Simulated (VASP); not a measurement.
Set up this calculation in VASP 6.6.1, as the native input.

```
Task                   : single point
Functional             : LDA
Potentials or basis    : VASP PAW LDA potentials, release 64 (Al, Si, H)
Cutoff                 : 400 eV
k mesh                 : 3 × 3 × 1
Occupations            : fermi-dirac, width 0.1 eV
Spin                   : no spin polarisation
Dipole correction      : no
Further INCAR settings : ALGO = Normal; EDIFF = 1e-06; NBANDS = 44; NELMDL = -8
```

The structure of Al16SiH4 lies in POSCAR:

```
Al16SiH4
1.0
    5.7275650000      0.0000000000      0.0000000000
    2.8637820000      4.9602170000      0.0000000000
    0.0000000000      0.0000000000     19.0148060000
Al Si H
16 1 4
Direct
    0.0000000000      0.0000000000      0.0525906000
    0.5000000000      0.0000000000      0.0525906000
    0.0000000000      0.5000000000      0.0525906000
    0.5000000000      0.5000000000      0.0525906000
    0.1668246303      0.1666468498      0.1740147861
    0.6665711261      0.1667018475      0.1740122865
    0.1667684112      0.6664527939      0.1740193115
    0.6667131344      0.6666108524      0.1738012771
   -0.1667727764      0.3335698652      0.2949450081
    0.3334613530      0.3331797570      0.2946679517
   -0.1667324974      0.8330036441      0.2949600233
    0.3338211308      0.8330528044      0.2949714010
    0.0002023494     -0.0002331383      0.4163176720
    0.4998214492      0.0004796662      0.4166877884
    0.0009342234      0.4994249980      0.4166231765
    0.4998324729      0.4993995991      0.4166429506
    0.6700479790      0.6628631378      0.5909729102
    0.5188915688      0.9478075206      0.5644962453
    0.5358865350      0.5127626433      0.5639716918
    0.9538748460      0.5297457242      0.5636538922
    0.6717429751      0.6609792431      0.6697060640
```

One way to write it, as run:

INCAR

```
ALGO = Normal ; EDIFF = 1E-6
ENCUT = 400 ; GGA_COMPAT = False
ISIF = 2 ; ISMEAR = -1
LASPH = True ; LCHARG = True
LELF = True ; LREAL = False
LVHAR = True ; LWAVE = False
NBANDS = 44 ; NELM = 120
NELMDL = -8 ; PREC = Accurate
SIGMA = 0.1
```

KPOINTS

```
k-points
0
Gamma
  3 3 1
```

Potentials or basis: VASP PAW LDA potentials, release 64 (Al, Si, H).

Launch:

```console
$ cat potpaw_LDA.64/Al/POTCAR potpaw_LDA.64/Si/POTCAR potpaw_LDA.64/H/POTCAR > POTCAR
$ mpirun -np 1 vasp_std > vasp.out
```

Results of the run:

| Item | Value |
| --- | --- |
| Largest force | 0.027 eV/Å |
| Band gap on the k mesh | zero (bands 28 and 29 overlap by 0.37 eV) |

Caveat: the k points lie up to 0.42 Å⁻¹ apart; there is no dipole correction, which matters where the two faces differ.

Wall time 100 s on 1 thread of Intel Xeon 8481C, with other jobs on the host, peak memory 0.38 GiB.
